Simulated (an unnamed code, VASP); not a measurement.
## Two plane-wave programs on Zr3W4Se

```xyz
8
Lattice="3.2308 0.0000 0.0000 0.0000 3.2308 0.0000 0.0000 0.0000 14.3539" Properties=species:S:1:pos:R:3 pbc="T T T"
Zr    1.6154    1.6154   12.3464
Zr    0.0000    0.0000    4.0563
Zr    1.6154    1.6154    1.7560
W     1.6154    1.6154    5.8814
W     0.0000    0.0000    7.3677
W     1.6154    1.6154    9.0287
W     0.0000    0.0000   10.5057
Se    0.0000    0.0000    0.0860
```

Alike in both runs: functional PBE; k mesh 5 × 5 × 2; occupations gaussian, width 0.2 eV; no spin polarisation.

The unnamed code relaxed the structure, and its values are those at the end. VASP's run is a single point on that final structure, the one shown.

|  | VASP | unnamed code |
| --- | --- | --- |
| version | VASP 6.6.1 | unnamed code |
| potentials or method | VASP PAW PBE potentials, release 64 (Zr_sv, W_sv, Se) | scalar-relativistic, plane waves, PAW |
| plane-wave cutoff (eV) | 520 | 420 |
| valence electrons in the cell | 98 | 108 |

VASP gave:

```
gap on the k mesh at the Fermi level (eV) : none
pressure (GPa)                            : 0.3
rms of the force components (eV/Å)        : 0.018
```

**Question.** What did the unnamed code give for the same quantities?

**Answer.** gap on the k mesh at the Fermi level (eV): none; pressure (GPa): 0.1; rms of the force components (eV/Å): 0.013.

A gap of «none» marks a metal or a gap that the smearing closes. VASP's potentials hold 98 valence electrons a cell and the unnamed code's 108, so a difference there can come from the potentials and not from the codes.

The k mesh is coarse, so the values compare programs but aren't converged. Spin-orbit coupling is off throughout.

Time and hardware:

|  | unnamed code | VASP |
| --- | --- | --- |
| wall time | 64 s | not given |
| run on | 1 thread | 1 core |
| processor | Intel Xeon 6975P-C (Granite Rapids) | Intel Xeon 6975P-C (Granite Rapids) |
| launch command | `dft run input.yaml --threads 1 --pin off --max-ram 2560MiB --backend cpu --events-out ev --progress --plain --runs-dir out` | `mpirun -np 1 vasp_std > vasp.out` |

Each time is that of a single run on a shared host, so it is rough. The unnamed code's time covers its whole relaxation, of 7 steps. The unnamed code was a development build. These times show the scale of the cost.
